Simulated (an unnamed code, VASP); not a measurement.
# LiCl: VASP beside the unnamed code

Contents of INCAR:

```
PREC = Accurate ; ENCUT = 520
EDIFF = 1E-6 ; ISMEAR = 0
SIGMA = 0.02 ; LREAL = False
LASPH = True ; NELM = 60
ALGO = Normal ; ISIF = 2
LWAVE = False ; LCHARG = False
GGA = PE ; NBANDS = 18
```

File KPOINTS:

```
regular mesh
0
Gamma
  9 9 4
```

The input POSCAR:

```
LiCl
1.0
    3.9248822083      0.0000000000      0.0000000000
   -1.9624411042      3.3990476993      0.0000000000
    0.0000000000      0.0000000000      6.3571610000
Li Cl
2 2
Direct
    0.6666666700      0.3333333300      0.8760170000
    0.3333333300      0.6666666700      0.3760170000
    0.6919909294      0.3569899559      0.5170754090
    0.3333333300      0.6666666700      0.9989840000
```

Input for the unnamed code:

```yaml
crystal:
  lattice:
    - [3.9248822083, 0.0, 0.0]
    - [-1.9624411042, 3.3990476993, 0.0]
    - [0.0, 0.0, 6.357161]
  atoms:
    - { symbol: Li, position: [0.66666667, 0.33333333, 0.876017] }
    - { symbol: Li, position: [0.33333333, 0.66666667, 0.376017] }
    - { symbol: Cl, position: [0.6919909294, 0.3569899559, 0.517075409] }
    - { symbol: Cl, position: [0.33333333, 0.66666667, 0.998984] }
basis:
  ecutwfc: 420
kpoints:
  mp_grid: { grid: [9, 9, 4] }
hamiltonian:
  xc: pbe
scf:
  occupations: { method: gaussian, width: 0.02 }
output:
  forces: true
  stress: true
  eigenvalues: true
  populations: true
```

Change from the starting cell: one atom moved.

Alike in both runs: task single point; functional PBE; k mesh 9 × 9 × 4; occupations gaussian, width 0.02 eV; no spin polarisation.

|  | VASP | unnamed code |
| --- | --- | --- |
| version | VASP 6.6.1 | unnamed code |
| potentials or method | VASP PAW PBE potentials, release 64 (Li_sv, Cl) | scalar-relativistic, plane waves, PAW |
| plane-wave cutoff (eV) | 520 | 420 |
| valence electrons in the cell | 20 | 20 |

|  | VASP | unnamed code | unnamed code less VASP |
| --- | --- | --- | --- |
| gap on the k mesh at the Fermi level (eV) | 5.89 | 5.88 | -0.006 |
| least direct gap on the mesh (eV) | 5.89 | 5.88 | -0.006 |
| rms of the force components (eV/Å) | 0.156 | 0.155 | -0.0005 |

Atom by atom the forces differ by 0.001 eV/Å (rms over components).

Noted on VASP's run: the cutoff is under 1.25 times that of the potentials, so the pressure is a little rough.

Cost of the runs:

- unnamed code: 26 s of wall time on 1 thread (processor not recorded), started by `dft run input.yaml --threads 1 --pin off --max-ram 1331MiB --backend cpu --events-out ev --progress --plain --runs-dir out`.

Each time is that of a single run on a shared host, so it is rough. A run may also have computed things that aren't shown. The unnamed code was a development build. These times show the scale of the cost.
